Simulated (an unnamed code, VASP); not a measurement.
**MnS, level by level in two programs**

```
CELL_PARAMETERS angstrom
0.00000 2.63877 2.63877
2.63877 0.00000 2.63877
2.63877 2.63877 0.00000
ATOMIC_POSITIONS crystal
Mn 0.00000 0.00000 0.00000
S 0.50000 0.50000 0.50000
```

Single points on this cell with VASP 6.6.1 and the unnamed code. Each row is one pair of runs. Alike in all rows: spin: collinear, typed start; k mesh: 9 × 9 × 9; smearing: fermi-dirac, width 0.05 eV.

| level | VASP's potentials, cutoff | unnamed code's potentials, cutoff | gap on the k mesh at the Fermi level (eV), VASP | gap on the k mesh at the Fermi level (eV), the unnamed code | pressure (GPa), VASP | pressure (GPa), the unnamed code | net moment per atom (μB), VASP | net moment per atom (μB), the unnamed code |
| --- | --- | --- | --- | --- | --- | --- | --- | --- |
| RPBE | VASP PAW PBE potentials, release 64 (Mn_pv, S), 520 eV | unnamed-code PAW, 420 eV | none | none | -1.6 | -1.5 | 2.42 | 2.42 |
| LDA | VASP PAW LDA potentials, release 64 (Mn_pv, S), 520 eV | unnamed-code PAW, 420 eV | none | none | -13.2 | -12.6 | 2.31 | 2.34 |
| r2SCAN | VASP PAW PBE potentials, release 64 (Mn_pv, S), 520 eV | unnamed-code PAW, 500 eV | 0.19 | 0.17 | -2.6 | -2.6 | 2.50 | 2.50 |

Gap on the k mesh at the fermi level (eV): the two programs differ by at most 0.015; pressure (GPa): the two programs differ by at most 0.6; net moment per atom (μB): the two programs differ by at most 0.026.

VASP's potentials hold 19 valence electrons a cell and the unnamed code's 21, so a difference there can come from the potentials and not from the codes.

A gap of «none» marks a metal or a gap that the smearing closes.

Noted on the unnamed code's runs: the magnetic or orbital state may not be the lowest; odd divisions of the mesh miss points on the zone boundary, where band edges often lie, so the gap on the mesh can be too wide.

A gap of «none» marks a metal or a gap under the smearing width.

Wall times: RPBE single point in the unnamed code, 2.2 s on 2 threads; LDA single point in the unnamed code, 2.3 s on 2 threads; r2SCAN single point in the unnamed code, 6.8 s on 2 threads. They ran on Arm Neoverse V1 or virtual AMD Turin. The times give a sense of scale, and aren't a controlled comparison. The hosts were shared with other jobs. The unnamed code was a development build.
